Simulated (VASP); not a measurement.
# MgO in VASP: a series of runs

Runs on MgO. Level: LDA. Tasks: single point.

All numbers are computed with VASP 6.6.1; they aren't measurements. Logs are shortened: lines on timing, memory, paths and dates and some standing lists are left out, and cuts for length are marked.

## Step 1: The cell of the first run

The cell holds a slab with vacuum, 2 atoms: a = 3.291 Å, b = 3.291 Å, c = 28.000 Å, α = 90.00°, β = 90.00°, γ = 120.00°.

## Step 2: Single point, LDA

INCAR reads:

```
SYSTEM = MgO
PREC = Accurate ; ENCUT = 520
EDIFF = 1E-6 ; ISMEAR = 0
SIGMA = 0.02 ; LREAL = .FALSE.
LASPH = .TRUE. ; NELM = 120
ALGO = Normal ; ISIF = 2
LWAVE = .FALSE. ; LCHARG = .FALSE.
LDIPOL = .TRUE. ; IDIPOL = 3
DIPOL = 0.5 0.5 0.500 ; NBANDS = 11
GGA_COMPAT = .FALSE. ; NELMDL = -8
```

KPOINTS reads:

```
regular mesh
0
G
  9 9 1
  0 0 0
```

POSCAR reads:

```
MgO
1.0
    3.2910000000      0.0000000000      0.0000000000
   -1.6455000000      2.8500896038      0.0000000000
    0.0000000000      0.0000000000     28.0000000000
Mg O
1 1
Direct
    0.3333333333      0.6666666667      0.5178571429
    0.6666666667      0.3333333333      0.4821428571
```

Potentials or basis: VASP PAW LDA potentials, release 64 (Mg, O).

On the command line:

```sh
$ cat potpaw_LDA.64/Mg/POTCAR potpaw_LDA.64/O/POTCAR > POTCAR
$ mpirun -np 1 vasp_std > vasp.out
```

OUTCAR:

```text
SYSTEM = MgO
   PREC = Accurate
   ENCUT = 520
   EDIFF = 1E-6
   ISMEAR = 0
   LREAL = .FALSE.
   LASPH = .TRUE.
   NELM = 120
   ISIF = 2
   NELMDL = -8

 ion  position               nearest neighbor table
   1  0.333  0.667  0.518-   2 2.15   2 2.15   2 2.15
   2  0.667  0.333  0.482-   1 2.15   1 2.15   1 2.15

  LATTYP: Found a hexagonal cell.
 ALAT       =     3.2910000000
 C/A-ratio  =     8.5080522637

  Lattice vectors:

 A1 = (   3.2910000000,   0.0000000000,   0.0000000000)
 A2 = (  -1.6455000000,   2.8500896038,   0.0000000000)
 A3 = (   0.0000000000,   0.0000000000,  28.0000000000)

Analysis of symmetry for initial positions (statically):
=====================================================================
 Subroutine PRICEL returns:
 Original cell was already a primitive cell.

 Routine SETGRP: Setting up the symmetry group for a
 hexagonal supercell.

 Subroutine GETGRP returns: Found  6 space group operations
 (whereof  6 operations were pure point group operations)
 out of a pool of 24 trial point group operations.

The static configuration has the point symmetry C_3v.

Analysis of symmetry for dynamics (positions and initial velocities):
=====================================================================
 Subroutine PRICEL returns:
 Original cell was already a primitive cell.

 Routine SETGRP: Setting up the symmetry group for a
 hexagonal supercell.

 Subroutine GETGRP returns: Found  6 space group operations
 (whereof  6 operations were pure point group operations)
 out of a pool of 24 trial point group operations.

The dynamic configuration has the point symmetry C_3v.

 Subroutine INISYM returns: Found  6 space group operations
 (whereof  6 operations are pure point group operations),
 and found     1 'primitive' translations

----------------------------------------------------------------------------------------

                                     Primitive cell

  volume of cell :     262.6301

  direct lattice vectors                    reciprocal lattice vectors
     3.291000000  0.000000000  0.000000000     0.303859009  0.175433081  0.000000000
    -1.645500000  2.850089604  0.000000000     0.000000000  0.350866162  0.000000000
     0.000000000  0.000000000 28.000000000     0.000000000  0.000000000  0.035714286

  length of vectors
     3.291000000  3.291000000 28.000000000     0.350866162  0.350866162  0.035714286

  position of ions in fractional coordinates (direct lattice)
     0.333333333  0.666666667  0.517857143
     0.666666667  0.333333333  0.482142857

  ion indices of the primitive-cell ions
   primitive index   ion index
                 1           1
                 2           2

----------------------------------------------------------------------------------------

 KPOINTS: regular mesh

Automatic generation of k-mesh.
 Grid dimensions read from file:
 generate k-points for:    9    9    1

 Generating k-lattice:

  Cartesian coordinates                     Fractional coordinates (reciprocal lattice)
     0.033762112  0.019492565  0.000000000     0.111111111  0.000000000  0.000000000
     0.000000000  0.038985129  0.000000000     0.000000000  0.111111111  0.000000000
     0.000000000  0.000000000  0.035714286     0.000000000  0.000000000  1.000000000

  Length of vectors
     0.038985129  0.038985129  0.035714286

  Shift w.r.t. Gamma in fractional coordinates (k-lattice)
     0.000000000  0.000000000  0.000000000

 Subroutine IBZKPT returns following result:
 ===========================================

 Found     12 irreducible k-points:

 Following reciprocal coordinates:
            Coordinates               Weight
  0.000000  0.000000  0.000000      1.000000
  0.111111 -0.000000  0.000000      6.000000
  0.222222 -0.000000  0.000000      6.000000
  0.333333  0.000000  0.000000      6.000000
  0.444444 -0.000000  0.000000      6.000000
  0.111111  0.111111  0.000000      6.000000
  0.222222  0.111111  0.000000     12.000000
  0.333333  0.111111  0.000000     12.000000
  0.444444  0.111111  0.000000      6.000000
  0.222222  0.222222  0.000000      6.000000
  0.333333  0.222222  0.000000     12.000000
  0.333333  0.333333  0.000000      2.000000
   k-points           NKPTS =     12   k-points in BZ     NKDIM =     12   number of bands    NBANDS=     11
   number of dos      NEDOS =    301   number of ions     NIONS =      2
   total plane-waves  NPLWV = 120960
   dimension x,y,z NGX =    24 NGY =   24 NGZ =  210
   dimension x,y,z NGXF=    48 NGYF=   48 NGZF=  420
   ions per type =               1   1
   NGX,Y,Z   is equivalent  to a cutoff of  12.12, 12.12, 12.47 a.u.
   NGXF,Y,Z  is equivalent  to a cutoff of  24.25, 24.25, 24.94 a.u.
 SYSTEM =  MgO
   PREC   = accura    normal or accurate (medium, high low for compatibility)
   ISTART =      0    job   : 0-new  1-cont  2-samecut
   ICHARG =      2    charge: 1-file 2-atom 10-const
   ISPIN  =      1    spin polarized calculation?
   LNONCOLLINEAR =      F non collinear calculations
   LSORBIT =      F    spin-orbit coupling
   LASPH  =      T    aspherical Exc in radial PAW
   ENCUT  =  520.0 eV  38.22 Ry    6.18 a.u.   6.12  6.12 52.06*2*pi/ulx,y,z
   NELM   =    120;   NELMIN=  2; NELMDL= -8     # of ELM steps
   EDIFF  = 0.1E-05   stopping-criterion for ELM
   LREAL  =      F    real-space projection
   EDIFFG = 0.1E-04   stopping-criterion for IOM
   NSW    =      0    number of steps for IOM
   IBRION =     -1    ionic relax: 0-MD 1-quasi-New 2-CG
   NFREE  =      0    steps in history (QN), initial steepest desc. (CG)
   ISIF   =      2    stress and relaxation
   ISYM   =      2    0-nonsym 1-usesym 2-fastsym
   POTIM  = 0.5000    time-step for ionic-motion
   TEBEG  =    0.0;   TEEND  =   0.0 temperature during run
   PSTRESS=    0.0 pullay stress
   NELECT =       8.0000    total number of electrons
   NUPDOWN=      -1.0000    fix difference up-down
   EMIN   =  10.00;   EMAX   =-10.00  energy-range for DOS
   EFERMI =   0.00;   METHOD = LEGACY
   ISMEAR =     0;   SIGMA  =   0.02  broadening in eV -4-tet -1-fermi 0-gaus
   EFERMI_NEDOS =   21; number of points for ismear=-14 and -15
   IALGO  =     38    algorithm
   IMIX   =      4    mixing-type and parameters
     AMIX     =   0.40;   BMIX     =  1.00
     AMIX_MAG =   1.60;   BMIX_MAG =  1.00
  volume/ion in A,a.u.               =     131.32       886.16
  Fermi-wavevector in a.u.,A,eV,Ry     =   0.511278  0.966174  3.556627  0.261405
  Thomas-Fermi vector in A             =   1.524692
   LORBIT       =      0    0 simple, 1 ext, 2 COOP (PROOUT), +10 PAW based schemes
   GGA     = CA    functional components
   LHFCALC =     F    Hartree Fock is set to
   AEXX    =    0.0000 exact exchange contribution
   IVDW    =     0    specifies the selected vdW correction
   LEPSILON=     F    determine dielectric tensor
   LRPA    =     F    only Hartree local field effects (RPA)
 non-spin polarized calculation
 Gauss-broadening in eV      SIGMA  =   0.02
  energy-cutoff  :      520.00
  volume of cell :      262.63
 maximum number of plane-waves:      7124
   NGX = 13   NGY = 13   NGZ =105

 number of electron       8.0000006 magnetization

 dipolmoment           0.000000      0.000000     -0.320646 electrons x Angstroem

 Free energy of the ion-electron system (eV)
  ---------------------------------------------------
  ext. energy  EPLUGINS =         0.00000000
  ---------------------------------------------------
  free energy    TOTEN  =        -9.44011613 eV

  energy without entropy =       -9.44011587  energy(sigma->0) =       -9.44011600

 E-fermi :  -5.0672     XC(G=0):  -1.5809

 val. band max:       -5.1225353123   @ k =   0.0000   0.0000   0.0000
 cond. band min:      -5.0143124840   @ k =   0.0000   0.0000   0.0000
 fundamental gap:      0.1082228283
 Fermi energy:        -5.0672170986

 k-point     1 :       0.0000    0.0000    0.0000
  band No.  band energies     occupation
      1     -20.3408      2.00000
      2      -7.9729      2.00000
      3      -5.1225      1.99991
      4      -5.1225      1.99991
      5      -5.0143      0.00018
      6      -2.5257      0.00000
      7      -1.9269      0.00000
      8      -0.9542      0.00000
      9       0.2873      0.00000
     10       1.5821      0.00000
     11       2.8568      0.00000

 k-point     2 :       0.1111   -0.0000    0.0000
  band No.  band energies     occupation
      1     -20.2992      2.00000
      2      -7.8309      2.00000
      3      -5.4631      2.00000
      4      -5.1694      2.00000
      5      -4.8385      0.00000
      6      -2.2929      0.00000
      7      -1.6938      0.00000
      8      -0.7126      0.00000
      9       0.5465      0.00000
     10       1.8634      0.00000
     11       3.0955      0.00000

 k-point     3 :       0.2222   -0.0000    0.0000
  band No.  band energies     occupation
      1     -20.1917      2.00000
      2      -7.4685      2.00000
      3      -6.0469      2.00000
      4      -5.2850      2.00000
      5      -4.4717      0.00000
      6      -1.6207      0.00000
      7      -1.0123      0.00000
      8      -0.0236      0.00000
      9       1.2547      0.00000
     10       2.5756      0.00000
     11       3.4974      0.00000
[... 99 lines left out ...]
 k-point    11 :       0.3333    0.2222    0.0000
  band No.  band energies     occupation
      1     -19.9448      2.00000
      2      -7.0443      2.00000
      3      -6.1702      2.00000
      4      -6.0315      2.00000
      5      -2.2850      0.00000
      6      -0.5571      0.00000
      7       1.2452      0.00000
      8       1.7700      0.00000
      9       2.3814      0.00000
     10       3.3289      0.00000
     11       3.7024      0.00000

 k-point    12 :       0.3333    0.3333    0.0000
  band No.  band energies     occupation
      1     -19.9224      2.00000
      2      -6.6920      2.00000
      3      -6.6386      2.00000
      4      -5.9931      2.00000
      5      -1.1294      0.00000
      6      -1.0085      0.00000
      7       0.0238      0.00000
      8       3.2484      0.00000
      9       3.5215      0.00000
     10       3.5992      0.00000
     11       4.1009      0.00000

------------------------ aborting loop because EDIFF is reached ----------------------------------------

 vacuum level on the upper side and lower side of the slab       (xc-potential included)        -3.041         3.027

  FORCE on cell =-STRESS in cart. coord.  units (eV):
  Direction    XX          YY          ZZ          XY          YZ          ZX
  --------------------------------------------------------------------------------------
  -------------------------------------------------------------------------------------
  Total       -2.4022630     -2.4022630     -4.8399828      0.0000000     -0.0000000      0.0000000
  in kB      -14.6550298    -14.6550298    -29.5263645      0.0000000     -0.0000000      0.0000000
  external PRESSURE =     -19.6121414 kB  Pullay stress =       0.0000000 kB

 VOLUME and BASIS-vectors are now :
 -----------------------------------------------------------------------------
  energy-cutoff  :      520.00
  volume of cell :      262.63
      direct lattice vectors                 reciprocal lattice vectors
     3.291000000  0.000000000  0.000000000     0.303859009  0.175433081  0.000000000
    -1.645500000  2.850089604  0.000000000     0.000000000  0.350866162  0.000000000
     0.000000000  0.000000000 28.000000000     0.000000000  0.000000000  0.035714286

 POSITION                                       TOTAL-FORCE (eV/Angst)
 -----------------------------------------------------------------------------------
     -0.00000      1.90006     14.50000        -0.000000      0.000000     -4.856295
      1.64550      0.95003     13.50000         0.000000     -0.000000      4.856295
 -----------------------------------------------------------------------------------
    total drift:                               -0.000000      0.000000     -0.000112

  FREE ENERGIE OF THE ION-ELECTRON SYSTEM (eV)
  ---------------------------------------------------
  free  energy   TOTEN  =        -9.4401161291 eV

  energy  without entropy=       -9.4401158692  energy(sigma->0) =       -9.44011600

 vacuum level on the upper side and lower side of the slab        -2.406         3.782
```

It took 60 s on 1 thread of AMD EPYC 7R43 (Zen 3), shared host; peak memory 0.23 GiB.

What came out:

```
Free energy            : -9.4401 eV
Largest force          : 4.856 eV/Å
Band gap on the k mesh : 0.11 eV, direct
```

Forces in eV/Å, atoms in the order of the input:
```
Mg   0.000  0.000 -4.856
O    0.000  0.000  4.856
```

## Step 3: Single point, LDA

This run uses another cell than the first one, of 134.69 Å³/atom, 1.026 times its volume.

INCAR reads:

```
PREC = Accurate
ENCUT = 520
EDIFF = 1E-6
ISMEAR = 0
SIGMA = 0.02
LREAL = False
LASPH = True
NELM = 120
ALGO = Normal
ISIF = 2
LWAVE = False
LCHARG = True
LDIPOL = True
IDIPOL = 3
DIPOL = 0.5 0.5 0.500
GGA = CA
LELF = True
LVHAR = True
LVACPOTAV = True
NBANDS = 11
GGA_COMPAT = False
NELMDL = -8
```

KPOINTS reads:

```
regular mesh
0
Gamma
  9 9 1
```

POSCAR reads:

```
MgO
1.0
    3.3330000000      0.0000000000      0.0000000000
   -1.6665000000      2.8864626708      0.0000000000
    0.0000000000      0.0000000000     28.0000000000
Mg O
1 1
Direct
    0.3333333333      0.6666666667      0.5051071429
    0.6666666667      0.3333333333      0.4948928571
```

Potentials or basis: VASP PAW LDA potentials, release 64 (Mg, O).

On the command line:

```sh
$ cat potpaw_LDA.64/Mg/POTCAR potpaw_LDA.64/O/POTCAR > POTCAR
$ mpirun -np 1 vasp_std > vasp.out
```

It took 86 s on 1 thread of AMD EPYC 7R43 (Zen 3), shared host; peak memory 0.29 GiB.

The run converged. Its results:

- Free energy: -11.7666 eV
- Largest force: 1.580 eV/Å
- Band gap on the k mesh: 2.66 eV, indirect (least direct gap 2.92 eV)

Forces on the atoms (eV/Å):
```
Mg   0.000  0.000 -1.580
O    0.000  0.000  1.580
```

Levels at points of the mesh, in eV from the valence-band top:
| k point | band 1 | band 2 | band 3 | band 4 | band 5 | band 6 | band 7 | band 8 |
| --- | --- | --- | --- | --- | --- | --- | --- | --- |
| (0.00, 0.00, 0.00) | -14.95 | -1.05 | -0.26 | -0.26 | 2.66 | 4.72 | 5.16 | 5.90 |

(Continued in part 2 of 2.)
